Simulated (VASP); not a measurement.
# Mn3Sn (P6_3/mmc) in VASP: notebook

Runs on Mn3Sn. Level: PBEsol. Tasks: single point.

All numbers are computed with VASP 6.6.1; they aren't measurements. Logs are shortened: lines on timing, memory, paths and dates and some standing lists are left out, and cuts for length are marked.

### 1 The cell of the first run

Symmetry: P6_3/mmc, No. 194, hexagonal system. The conventional cell has a = 5.670 Å, b = 5.670 Å, c = 4.530 Å, α = 90.00°, β = 90.00°, γ = 120.00°. Mn (site symmetry mm2) has 4 Sn at 2.79 to 2.84 Å and 8 Mn at 2.80 to 2.84 Å within 3.7 Å. Sn (site symmetry -6m2) has 12 Mn at 2.79 to 2.84 Å within 3.7 Å.

### 2 Single point, PBEsol, collinear spin, ferromagnetic start

Contents of INCAR:

```
PREC     = Accurate       # precision mode
ENCUT    = 520            # plane-wave cutoff, eV
EDIFF    = 1E-7           # SCF threshold, eV
ISMEAR   = 0              # smearing method
SIGMA    = 0.1            # smearing width, eV
LREAL    = F              # projectors in reciprocal space
LASPH    = T              # aspherical terms in the spheres
NELM     = 150            # most SCF steps
ALGO     = Normal         # electronic algorithm
ISIF     = 2              # what is computed and relaxed
LWAVE    = F              # write WAVECAR
LCHARG   = F              # write CHGCAR
ISPIN    = 2              # spin polarisation
MAGMOM   = 1.76 1.76 1.76 1.76 1.76 1.76 0 0 # initial moments
LORBIT   = 11             # projections on sites
LMAXMIX  = 4              # l up to which the mixer works
GGA      = PS             # functional
NBANDS   = 67             # bands
KPAR     = 4
```

Contents of KPOINTS:

```
regular mesh
0
Gamma
  6 6 8
```

Contents of POSCAR:

```
Mn3Sn
1.0
    5.6700000000      0.0000000000      0.0000000000
   -2.8350000000      4.9103640395      0.0000000000
    0.0000000000      0.0000000000      4.5300000000
Mn Sn
6 2
Direct
    0.8330000000      0.6660000000      0.2500000000
    0.1670000000      0.8330000000      0.7500000000
    0.3340000000      0.1670000000      0.2500000000
    0.1670000000      0.3340000000      0.7500000000
    0.8330000000      0.1670000000      0.2500000000
    0.6660000000      0.8330000000      0.7500000000
    0.3333333333      0.6666666667      0.2500000000
    0.6666666667      0.3333333333      0.7500000000
```

Potentials or basis: VASP PAW PBE potentials, release 64 (Mn_pv, Sn_d).

Started as:

```
$ cat potpaw_PBE.64/Mn_pv/POTCAR potpaw_PBE.64/Sn_d/POTCAR > POTCAR
$ mpirun -np 4 vasp_std > vasp.out
```

OUTCAR:

```text
PREC = Accurate
   ENCUT = 520
   EDIFF = 1E-7
   ISMEAR = 0
   LREAL = F
   LASPH = T
   NELM = 150
   ISIF = 2
   ISPIN = 2
   LORBIT = 11
   GGA = PS

 ion  position               nearest neighbor table
   1  0.833  0.666  0.250-   8 2.79   8 2.79   2 2.80   2 2.80   6 2.80   6 2.80   5 2.83   3 2.83
                             7 2.84   7 2.84   5 2.84   3 2.84
   2  0.167  0.833  0.750-   7 2.79   7 2.79   1 2.80   1 2.80   3 2.80   3 2.80   6 2.83   4 2.83
                             8 2.84   8 2.84   6 2.84   4 2.84
   3  0.334  0.167  0.250-   8 2.79   8 2.79   4 2.80   4 2.80   2 2.80   2 2.80   5 2.83   1 2.83
                             7 2.84   7 2.84   5 2.84   1 2.84
   4  0.167  0.334  0.750-   7 2.79   7 2.79   3 2.80   3 2.80   5 2.80   5 2.80   2 2.83   6 2.83
                             8 2.84   8 2.84   2 2.84   6 2.84
   5  0.833  0.167  0.250-   8 2.79   8 2.79   4 2.80   4 2.80   6 2.80   6 2.80   3 2.83   1 2.83
                             7 2.84   7 2.84   3 2.84   1 2.84
   6  0.666  0.833  0.750-   7 2.79   7 2.79   1 2.80   1 2.80   5 2.80   5 2.80   2 2.83   4 2.83
                             8 2.84   8 2.84   2 2.84   4 2.84
   7  0.333  0.667  0.250-   2 2.79   2 2.79   6 2.79   6 2.79   4 2.79   4 2.79   1 2.84   3 2.84
                             5 2.84   5 2.84   1 2.84   3 2.84
   8  0.667  0.333  0.750-   5 2.79   5 2.79   3 2.79   3 2.79   1 2.79   1 2.79   4 2.84   6 2.84
                             2 2.84   2 2.84   4 2.84   6 2.84

  LATTYP: Found a hexagonal cell.
 ALAT       =     5.6700000000
 C/A-ratio  =     0.7989417989

  Lattice vectors:

 A1 = (   5.6700000000,   0.0000000000,   0.0000000000)
 A2 = (  -2.8350000000,   4.9103640395,   0.0000000000)
 A3 = (   0.0000000000,   0.0000000000,   4.5300000000)

Analysis of symmetry for initial positions (statically):
=====================================================================
 Subroutine PRICEL returns:
 Original cell was already a primitive cell.

 Routine SETGRP: Setting up the symmetry group for a
 hexagonal supercell.

 Subroutine GETGRP returns: Found 24 space group operations
 (whereof 12 operations were pure point group operations)
 out of a pool of 24 trial point group operations.

The static configuration has the point symmetry D_3d.
 The point group associated with its full space group is D_6h.

Analysis of symmetry for dynamics (positions and initial velocities):
=====================================================================
 Subroutine PRICEL returns:
 Original cell was already a primitive cell.

 Routine SETGRP: Setting up the symmetry group for a
 hexagonal supercell.

[... 178 lines left out ...]
  free energy    TOTEN  =       -64.43574016 eV

  energy without entropy =      -64.41197178  energy(sigma->0) =      -64.42385597

 E-fermi :   8.8030     XC(G=0): -12.2755

 val. band max:        8.7950177146   @ k =   0.5000   0.0000   0.3750
 cond. band min:       8.8245635316   @ k =   0.0000   0.0000   0.5000
 fundamental gap:      0.0295458170
 Fermi energy:         8.8029542147

 spin component 1

 k-point     1 :       0.0000    0.0000    0.0000
  band No.  band energies     occupation
      1     -40.3592      1.00000
      2     -40.3592      1.00000
      3     -40.3590      1.00000
      4     -40.3372      1.00000
      5     -40.3372      1.00000
      6     -40.3194      1.00000
[... 1621 lines left out ...]
     64       8.9991      0.00277
     65       9.4076      0.00000

 [... further k-points ...]

 spin component 2

 k-point     1 :       0.0000    0.0000    0.0000
  band No.  band energies     occupation
      1     -37.0793      1.00000
      2     -37.0589      1.00000
      3     -37.0586      1.00000
      4     -37.0586      1.00000
      5     -37.0383      1.00000
      6     -37.0383      1.00000
[... 1621 lines left out ...]
     64      11.6127      0.00000
     65      11.6646      0.00000

 [... further k-points ...]

 [bands above 65 left out]

------------------------ aborting loop because EDIFF is reached ----------------------------------------

  FORCE on cell =-STRESS in cart. coord.  units (eV):
  Direction    XX          YY          ZZ          XY          YZ          ZX
  --------------------------------------------------------------------------------------
  -------------------------------------------------------------------------------------
  Total       -7.4813457     -7.4813457     -5.7876419      0.0000000     -0.0000000      0.0000000
  in kB      -95.0375762    -95.0375762    -73.5219948      0.0000000     -0.0000000      0.0000000
  external PRESSURE =     -87.8657158 kB  Pullay stress =       0.0000000 kB

 VOLUME and BASIS-vectors are now :
 -----------------------------------------------------------------------------
  energy-cutoff  :      520.00
  volume of cell :      126.12
      direct lattice vectors                 reciprocal lattice vectors
     5.670000000  0.000000000  0.000000000     0.176366843  0.101825444  0.000000000
    -2.835000000  4.910364040  0.000000000     0.000000000  0.203650889  0.000000000
     0.000000000  0.000000000  4.530000000     0.000000000  0.000000000  0.220750552

 POSITION                                       TOTAL-FORCE (eV/Angst)
 -----------------------------------------------------------------------------------
      2.83500      3.27030      1.13250         0.000000      0.409123     -0.000000
     -1.41466      4.09033      3.39750        -0.354311      0.204561     -0.000000
      1.42034      0.82003      1.13250        -0.354311     -0.204561      0.000000
      0.00000      1.64006      3.39750         0.000000     -0.409123      0.000000
      4.24966      0.82003      1.13250         0.354311     -0.204561      0.000000
      1.41466      4.09033      3.39750         0.354311      0.204561     -0.000000
     -0.00000      3.27358      1.13250         0.000000     -0.000000      0.000000
      2.83500      1.63679      3.39750        -0.000000     -0.000000      0.000000
 -----------------------------------------------------------------------------------
    total drift:                               -0.000000      0.000000      0.000000

  FREE ENERGIE OF THE ION-ELECTRON SYSTEM (eV)
  ---------------------------------------------------
  free  energy   TOTEN  =       -64.4357401574 eV

  energy  without entropy=      -64.4119717774  energy(sigma->0) =      -64.42385597

 total charge

# of ion       s       p       d       tot
------------------------------------------
    1        0.296   6.227   5.055  11.578
    2        0.296   6.227   5.055  11.578
    3        0.296   6.227   5.055  11.578
    4        0.296   6.227   5.055  11.578
    5        0.296   6.227   5.055  11.578
    6        0.296   6.227   5.055  11.578
    7        1.083   1.339  10.055  12.478
    8        1.083   1.339  10.055  12.478
--------------------------------------------------
tot          3.941  40.042  50.440  94.423

 magnetization (x)

# of ion       s       p       d       tot
------------------------------------------
    1        0.003   0.013   3.101   3.117
    2        0.003   0.013   3.101   3.117
    3        0.003   0.013   3.101   3.117
    4        0.003   0.013   3.101   3.117
    5        0.003   0.013   3.101   3.117
    6        0.003   0.013   3.101   3.117
    7       -0.030  -0.167   0.014  -0.182
    8       -0.030  -0.167   0.014  -0.182
--------------------------------------------------
tot         -0.041  -0.255  18.634  18.338
```

Wall time 4.8 min (4 MPI ranks of Intel Xeon Platinum 8259CL at 2.50GHz (Skylake/Cascade Lake), shared host); peak memory 0.56 GiB.

What came out:

| Item | Value |
| --- | --- |
| Free energy | -64.4357 eV |
| Pressure | -8.8 GPa |
| Largest force | 0.409 eV/Å |
| Net moment | 18.94 μB per cell |
| Site moments | Mn +3.12; Sn -0.18 μB |
| Valence electrons inside the program's atomic spheres | Mn 11.58; Sn 12.48 |

Forces in eV/Å, atoms in the order of the input:
```
Mn   0.000  0.409  0.000
Mn  -0.354  0.205  0.000
Mn  -0.354 -0.205  0.000
Mn   0.000 -0.409  0.000
Mn   0.354 -0.205  0.000
Mn   0.354  0.205  0.000
Sn   0.000  0.000  0.000
Sn   0.000  0.000  0.000
```

Stress tensor (GPa, compression positive):
```
-9.50  0.00  0.00
 0.00 -9.50  0.00
 0.00  0.00 -7.35
```

Caveat: the cell stands under tension; the PAW data sets were made with another functional, which shifts forces and pressure a little; spin-orbit coupling is left out, which moves the levels of the heavy elements.

### 3 Single point, PBEsol, collinear spin, ferromagnetic start

Contents of INCAR:

```
SYSTEM = Mn3Sn
PREC = Accurate
ENCUT = 520
EDIFF = 1E-6
ISMEAR = 0
SIGMA = 0.1
LREAL = .FALSE.
LASPH = .TRUE.
NELM = 150
ALGO = Normal
ISIF = 2
LWAVE = .FALSE.
LCHARG = .TRUE.
ISPIN = 2
MAGMOM = 1.76 1.76 1.76 1.76 1.76 1.76 0 0
LORBIT = 11
LMAXMIX = 4
GGA = PS
LVHAR = .TRUE.
NBANDS = 67
KPAR = 4
```

Contents of KPOINTS:

```
Automatic mesh
0
G
  6 6 8
  0 0 0
```

Contents of POSCAR:

```
Mn3Sn
1.0
    5.6700000000      0.0000000000      0.0000000000
   -2.8350000000      4.9103640395      0.0000000000
    0.0000000000      0.0000000000      4.5300000000
Mn Sn
6 2
Direct
    0.8388328351      0.6776656702      0.2500000000
    0.1611671649      0.8388328351      0.7500000000
    0.3223343298      0.1611671649      0.2500000000
    0.1611671649      0.3223343298      0.7500000000
    0.8388328351      0.1611671649      0.2500000000
    0.6776656702      0.8388328351      0.7500000000
    0.3333333333      0.6666666667      0.2500000000
    0.6666666667      0.3333333333      0.7500000000
```

Potentials or basis: VASP PAW PBE potentials, release 64 (Mn_pv, Sn_d).

Started as:

```
$ cat potpaw_PBE.64/Mn_pv/POTCAR potpaw_PBE.64/Sn_d/POTCAR > POTCAR
$ mpirun -np 4 vasp_std > vasp.out
```

Run time: 9.6 min. Hardware: 4 MPI ranks of Oxide Virtual Turin-like, shared host; peak memory 0.55 GiB.

The run converged. Its results:

* Free energy: -64.5042 eV
* Pressure: -9.4 GPa
* Largest force: 0.004 eV/Å
* Net moment: 18.67 μB per cell
* Site moments: Mn +3.08; Sn -0.18 μB
* Valence electrons inside the program's atomic spheres: Mn 11.59; Sn 12.45

Forces on the atoms (eV/Å):
```
Mn   0.000 -0.004  0.000
Mn   0.004 -0.002  0.000
Mn   0.004  0.002  0.000
Mn   0.000  0.004  0.000
Mn  -0.004  0.002  0.000
Mn  -0.004 -0.002  0.000
Sn   0.000  0.000  0.000
Sn   0.000  0.000  0.000
```

Stress tensor (GPa, compression positive):
```
-9.67  0.00  0.00
 0.00 -9.67  0.00
 0.00  0.00 -8.98
```

Levels at points of the mesh, in eV from the Fermi level:
Spin up:
| k point | band 59 | band 60 | band 61 | band 62 | band 63 | band 64 | band 65 | band 66 |
| --- | --- | --- | --- | --- | --- | --- | --- | --- |
| (0.00, 0.00, 0.00) | -0.42 | -0.36 | -0.33 | -0.28 | 0.21 | 0.21 | 0.87 | 0.87 |
| (0.50, 0.00, 0.00) | -1.01 | -0.44 | -0.44 | 0.23 | 1.29 | 1.68 | 1.71 | 1.90 |
| (0.00, 0.00, 0.50) | -0.60 | -0.60 | -0.35 | -0.35 | -0.17 | -0.17 | -0.17 | -0.17 |
| (0.50, 0.00, 0.50) | -0.74 | -0.74 | -0.48 | -0.48 | 0.06 | 0.06 | 0.48 | 0.48 |
Spin down:
```tsv
k point	band 40	band 41	band 42	band 43	band 44	band 45	band 46	band 47	band 48	band 49
(0.00, 0.00, 0.00)	-1.02	-0.86	-0.67	-0.67	-0.63	0.46	0.46	0.46	0.51	0.51
(0.50, 0.00, 0.00)	-0.67	-0.52	-0.47	-0.41	0.36	0.37	0.44	0.53	0.61	0.83
(0.00, 0.00, 0.50)	-1.34	-1.22	-1.22	-0.23	-0.23	-0.05	-0.05	-0.05	-0.05	1.38
(0.50, 0.00, 0.50)	-0.44	-0.42	-0.42	-0.17	-0.17	0.05	0.05	0.32	0.32	1.27
```

Caveat: the cell stands under tension; the PAW data sets were made with another functional, which shifts forces and pressure a little; spin-orbit coupling is left out, which moves the levels of the heavy elements.
